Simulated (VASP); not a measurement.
# Zr in VASP: single point with LDA

Aim: the single point of Zr with LDA.

All numbers are computed with VASP 6.6.1; they aren't measurements. Logs are shortened: lines on timing, memory, paths and dates and some standing lists are left out, and cuts for length are marked.

### Step 1. The cell of the first run

The typed cell holds 4 atoms: a = 4.984 Å, b = 4.984 Å, c = 5.388 Å, α = 90.00°, β = 90.00°, γ = 120.00°.

This isn't the form of Zr at room conditions, which is hcp.

### Step 2. Single point, LDA

Contents of INCAR:

```
SYSTEM = Zr
PREC = Accurate
ENCUT = 520
EDIFF = 1E-6
ISMEAR = 0
SIGMA = 0.1
LREAL = .FALSE.
LASPH = .TRUE.
NELM = 60
ALGO = Fast
ISIF = 2
LWAVE = .FALSE.
LCHARG = .FALSE.
GGA = CA
NBANDS = 32
```

Contents of KPOINTS:

```
Automatic mesh
0
G
  12 12 8
  0 0 0
```

Contents of POSCAR:

```
Zr
1.0
    4.9841398919      0.0000000000      0.0000000000
   -2.4920699460      4.3163917624      0.0000000000
    0.0000000000      0.0000000000      5.3875366687
Zr
4
Direct
    0.3333333333      0.6666666667      0.0000288808
    0.6666666667      0.3333333333      0.5000288808
    0.3333333333      0.6666666667      0.4999711192
    0.6666666667      0.3333333333      0.9999711192
```

Potentials or basis: VASP PAW LDA potentials, release 64 (Zr_sv).

On the command line:

```bash
cat potpaw_LDA.64/Zr_sv/POTCAR > POTCAR
mpirun -np 1 vasp_std > vasp.out
```

OUTCAR:

```text
SYSTEM = Zr
   PREC = Accurate
   ENCUT = 520
   EDIFF = 1E-6
   ISMEAR = 0
   LREAL = .FALSE.
   LASPH = .TRUE.
   NELM = 60
   ISIF = 2
   GGA = CA

 ion  position               nearest neighbor table
   1  0.333  0.667  0.000-   3 2.69   3 2.69   4 2.88   4 2.88   4 2.88
   2  0.667  0.333  0.500-   4 2.69   4 2.69   3 2.88   3 2.88   3 2.88
   3  0.333  0.667  0.500-   1 2.69   1 2.69   2 2.88   2 2.88   2 2.88
   4  0.667  0.333  1.000-   2 2.69   2 2.69   1 2.88   1 2.88   1 2.88

  LATTYP: Found a hexagonal cell.
 ALAT       =     4.9841398919
 C/A-ratio  =     1.0809360864

  Lattice vectors:

 A1 = (   4.9841398919,   0.0000000000,   0.0000000000)
 A2 = (  -2.4920699460,   4.3163917624,   0.0000000000)
 A3 = (   0.0000000000,   0.0000000000,   5.3875366687)

Analysis of symmetry for initial positions (statically):
=====================================================================
 Subroutine PRICEL returns:
 Original cell was already a primitive cell.

 Routine SETGRP: Setting up the symmetry group for a
 hexagonal supercell.

 Subroutine GETGRP returns: Found 24 space group operations
 (whereof 12 operations were pure point group operations)
 out of a pool of 24 trial point group operations.

The static configuration has the point symmetry D_3d.
 The point group associated with its full space group is D_6h.

Analysis of symmetry for dynamics (positions and initial velocities):
=====================================================================
 Subroutine PRICEL returns:
 Original cell was already a primitive cell.

 Routine SETGRP: Setting up the symmetry group for a
 hexagonal supercell.

 Subroutine GETGRP returns: Found 24 space group operations
 (whereof 12 operations were pure point group operations)
 out of a pool of 24 trial point group operations.

The dynamic configuration has the point symmetry D_3d.
 The point group associated with its full space group is D_6h.

 Subroutine INISYM returns: Found 24 space group operations
 (whereof 12 operations are pure point group operations),
 and found     1 'primitive' translations

----------------------------------------------------------------------------------------

                                     Primitive cell

  volume of cell :     115.9048

  direct lattice vectors                    reciprocal lattice vectors
     4.984139892  0.000000000  0.000000000     0.200636423  0.115837493  0.000000000
    -2.492069946  4.316391762  0.000000000     0.000000000  0.231674986  0.000000000
     0.000000000  0.000000000  5.387536669     0.000000000  0.000000000  0.185613586

  length of vectors
     4.984139892  4.984139892  5.387536669     0.231674986  0.231674986  0.185613586

  position of ions in fractional coordinates (direct lattice)
     0.333333333  0.666666667  0.000028881
     0.666666667  0.333333333  0.500028881
     0.333333333  0.666666667  0.499971119
     0.666666667  0.333333333  0.999971119

  ion indices of the primitive-cell ions
   primitive index   ion index
                 1           1
                 2           2
                 3           3
                 4           4

----------------------------------------------------------------------------------------

 KPOINTS: Automatic mesh

Automatic generation of k-mesh.
 Grid dimensions read from file:
 generate k-points for:   12   12    8

 Generating k-lattice:

  Cartesian coordinates                     Fractional coordinates (reciprocal lattice)
     0.016719702  0.009653124  0.000000000     0.083333333  0.000000000  0.000000000
     0.000000000  0.019306249  0.000000000     0.000000000  0.083333333  0.000000000
     0.000000000  0.000000000  0.023201698     0.000000000  0.000000000  0.125000000

  Length of vectors
     0.019306249  0.019306249  0.023201698

  Shift w.r.t. Gamma in fractional coordinates (k-lattice)
     0.000000000  0.000000000  0.000000000

 Subroutine IBZKPT returns following result:
 ===========================================

 Found     95 irreducible k-points:

 Following reciprocal coordinates:
            Coordinates               Weight
  0.000000  0.000000  0.000000      1.000000
  0.083333 -0.000000  0.000000      6.000000
  0.166667  0.000000  0.000000      6.000000
  0.250000 -0.000000  0.000000      6.000000
  0.333333 -0.000000  0.000000      6.000000
  0.416667 -0.000000  0.000000      6.000000
[... 16 lines left out ...]
  0.250000 -0.000000  0.125000     12.000000
  0.333333 -0.000000  0.125000     12.000000
 [... further k-points ...]
   k-points           NKPTS =     95   k-points in BZ     NKDIM =     95   number of bands    NBANDS=     32
   number of dos      NEDOS =    301   number of ions     NIONS =      4
   total plane-waves  NPLWV =  64000
   dimension x,y,z NGX =    40 NGY =   40 NGZ =   40
   dimension x,y,z NGXF=    80 NGYF=   80 NGZF=   80
   ions per type =               4
   NGX,Y,Z   is equivalent  to a cutoff of  13.34, 13.34, 12.34 a.u.
   NGXF,Y,Z  is equivalent  to a cutoff of  26.68, 26.68, 24.69 a.u.
 SYSTEM =  Zr
   PREC   = accura    normal or accurate (medium, high low for compatibility)
   ISTART =      0    job   : 0-new  1-cont  2-samecut
   ICHARG =      2    charge: 1-file 2-atom 10-const
   ISPIN  =      1    spin polarized calculation?
   LNONCOLLINEAR =      F non collinear calculations
   LSORBIT =      F    spin-orbit coupling
   LASPH  =      T    aspherical Exc in radial PAW
   ENCUT  =  520.0 eV  38.22 Ry    6.18 a.u.   9.27  9.27 10.02*2*pi/ulx,y,z
   NELM   =     60;   NELMIN=  2; NELMDL= -5     # of ELM steps
   EDIFF  = 0.1E-05   stopping-criterion for ELM
   LREAL  =      F    real-space projection
   EDIFFG = 0.1E-04   stopping-criterion for IOM
   NSW    =      0    number of steps for IOM
   IBRION =     -1    ionic relax: 0-MD 1-quasi-New 2-CG
   NFREE  =      0    steps in history (QN), initial steepest desc. (CG)
   ISIF   =      2    stress and relaxation
   ISYM   =      2    0-nonsym 1-usesym 2-fastsym
   POTIM  = 0.5000    time-step for ionic-motion
   TEBEG  =    0.0;   TEEND  =   0.0 temperature during run
   PSTRESS=    0.0 pullay stress
   NELECT =      48.0000    total number of electrons
   NUPDOWN=      -1.0000    fix difference up-down
   EMIN   =  10.00;   EMAX   =-10.00  energy-range for DOS
   EFERMI =   0.00;   METHOD = LEGACY
   ISMEAR =     0;   SIGMA  =   0.10  broadening in eV -4-tet -1-fermi 0-gaus
   EFERMI_NEDOS =   21; number of points for ismear=-14 and -15
   IALGO  =     68    algorithm
   IMIX   =      4    mixing-type and parameters
     AMIX     =   0.40;   BMIX     =  1.00
     AMIX_MAG =   1.60;   BMIX_MAG =  1.00
  volume/ion in A,a.u.               =      28.98       195.54
  Fermi-wavevector in a.u.,A,eV,Ry     =   1.220267  2.305970 20.259770  1.489051
  Thomas-Fermi vector in A             =   2.355490
   LORBIT       =      0    0 simple, 1 ext, 2 COOP (PROOUT), +10 PAW based schemes
   GGA     = CA    functional components
   LHFCALC =     F    Hartree Fock is set to
   AEXX    =    0.0000 exact exchange contribution
   IVDW    =     0    specifies the selected vdW correction
   LEPSILON=     F    determine dielectric tensor
   LRPA    =     F    only Hartree local field effects (RPA)
 non-spin polarized calculation
 RMM-DIIS sequential band-by-band and
 Gauss-broadening in eV      SIGMA  =   0.10
  energy-cutoff  :      520.00
  volume of cell :      115.90
 maximum number of plane-waves:      3146
 NGX is ok and might be reduce to    40
   NGX = 19   NGY = 19   NGZ = 21

 number of electron      47.9999998 magnetization

 Free energy of the ion-electron system (eV)
  ---------------------------------------------------
  ext. energy  EPLUGINS =         0.00000000
  ---------------------------------------------------
  free energy    TOTEN  =       -30.88594471 eV

  energy without entropy =      -30.85801887  energy(sigma->0) =      -30.87198179

 E-fermi :   5.8248     XC(G=0):  -9.9529

 val. band max:        5.8225644791   @ k =   0.3333   0.2500   0.0000
 cond. band min:       5.8269665118   @ k =   0.0833  -0.0000   0.1250
 fundamental gap:      0.0044020326
 Fermi energy:         5.8247698225

 k-point     1 :       0.0000    0.0000    0.0000
  band No.  band energies     occupation
      1     -42.5317      2.00000
      2     -42.2845      2.00000
      3     -42.2125      2.00000
      4     -41.9779      2.00000
      5     -21.6946      2.00000
      6     -21.3980      2.00000
[... 24 lines left out ...]
     31       7.9916      0.00000
     32       7.9926      0.00000

 k-point     2 :       0.0833   -0.0000    0.0000
  band No.  band energies     occupation
      1     -42.5280      2.00000
      2     -42.2883      2.00000
      3     -42.2090      2.00000
      4     -41.9815      2.00000
      5     -21.6902      2.00000
      6     -21.4026      2.00000
[... 24 lines left out ...]
     31       8.1574      0.00000
     32       8.3841      0.00000

 k-point     3 :       0.1667    0.0000    0.0000
  band No.  band energies     occupation
      1     -42.5174      2.00000
      2     -42.2994      2.00000
      3     -42.1989      2.00000
      4     -41.9920      2.00000
      5     -21.6774      2.00000
      6     -21.4159      2.00000
[... 24 lines left out ...]
     31       8.7026      0.00000
     32       8.8597      0.00000

 k-point     4 :       0.2500   -0.0000    0.0000
  band No.  band energies     occupation
      1     -42.5008      2.00000
      2     -42.3166      2.00000
      3     -42.1832      2.00000
      4     -42.0084      2.00000
      5     -21.6575      2.00000
      6     -21.4364      2.00000
[... 654 lines left out ...]
     31       8.6825      0.00000
     32       8.8880      0.00000

 k-point    23 :       0.2500   -0.0000    0.1250
  band No.  band energies     occupation
      1     -42.4892      2.00000
      2     -42.3053      2.00000
      3     -42.1957      2.00000
      4     -42.0205      2.00000
      5     -21.5842      2.00000
      6     -21.3659      2.00000
[... 24 lines left out ...]
     31       8.8848      0.00000
     32       9.6353      0.00000

 k-point    24 :       0.3333   -0.0000    0.1250
  band No.  band energies     occupation
      1     -42.4688      2.00000
      2     -42.3263      2.00000
      3     -42.1763      2.00000
      4     -42.0406      2.00000
      5     -21.5599      2.00000
      6     -21.3909      2.00000
[... 24 lines left out ...]
     31       9.0224      0.00000
     32       9.4118      0.00000

 [... further k-points ...]

------------------------ aborting loop because EDIFF is reached ----------------------------------------

  FORCE on cell =-STRESS in cart. coord.  units (eV):
  Direction    XX          YY          ZZ          XY          YZ          ZX
  --------------------------------------------------------------------------------------
  -------------------------------------------------------------------------------------
  Total       -0.0494404     -0.0494404      0.0475328      0.0000000      0.0000000      0.0000000
  in kB       -0.6834261     -0.6834261      0.6570564      0.0000000      0.0000000      0.0000000
  external PRESSURE =      -0.2365986 kB  Pullay stress =       0.0000000 kB

 VOLUME and BASIS-vectors are now :
 -----------------------------------------------------------------------------
  energy-cutoff  :      520.00
  volume of cell :      115.90
      direct lattice vectors                 reciprocal lattice vectors
     4.984139892  0.000000000  0.000000000     0.200636423  0.115837493  0.000000000
    -2.492069946  4.316391762  0.000000000     0.000000000  0.231674986  0.000000000
     0.000000000  0.000000000  5.387536669     0.000000000  0.000000000  0.185613586

 POSITION                                       TOTAL-FORCE (eV/Angst)
 -----------------------------------------------------------------------------------
     -0.00000      2.87759      0.00016         0.000000     -0.000000     -0.003011
      2.49207      1.43880      2.69392        -0.000000      0.000000     -0.003011
     -0.00000      2.87759      2.69361         0.000000      0.000000      0.003011
      2.49207      1.43880      5.38738        -0.000000      0.000000      0.003011
 -----------------------------------------------------------------------------------
    total drift:                               -0.000000     -0.000000     -0.000000

  FREE ENERGIE OF THE ION-ELECTRON SYSTEM (eV)
  ---------------------------------------------------
  free  energy   TOTEN  =       -30.8859447121 eV

  energy  without entropy=      -30.8580188695  energy(sigma->0) =      -30.87198179
```

Wall time 14 min (1 thread of Intel Xeon 8259CL, shared host); peak memory 0.38 GiB.

Results:

| Item | Value |
| --- | --- |
| Free energy | -30.8859 eV |
| Pressure | 0.0 GPa |
| Largest force | 0.003 eV/Å |
| Band gap on the k mesh | zero (bands 24 and 25 overlap by 0.83 eV) |

Forces on the atoms (eV/Å):
```
Zr   0.000  0.000 -0.003
Zr   0.000  0.000 -0.003
Zr   0.000  0.000  0.003
Zr   0.000  0.000  0.003
```

Levels at points of the mesh, in eV from the Fermi level:
```tsv
k point	band 21	band 22	band 23	band 24	band 25	band 26	band 27	band 28
(0.00, 0.00, 0.00)	-0.83	-0.52	0.07	0.07	0.57	0.57	0.84	0.84
(0.50, 0.00, 0.00)	-1.60	-0.93	-0.59	-0.25	-0.16	0.26	0.83	0.91
(0.00, 0.00, 0.50)	-0.37	-0.37	0.60	0.60	0.60	0.60	0.83	0.83
(0.50, 0.00, 0.50)	-0.68	-0.68	-0.66	-0.66	0.14	0.14	1.15	1.15
```
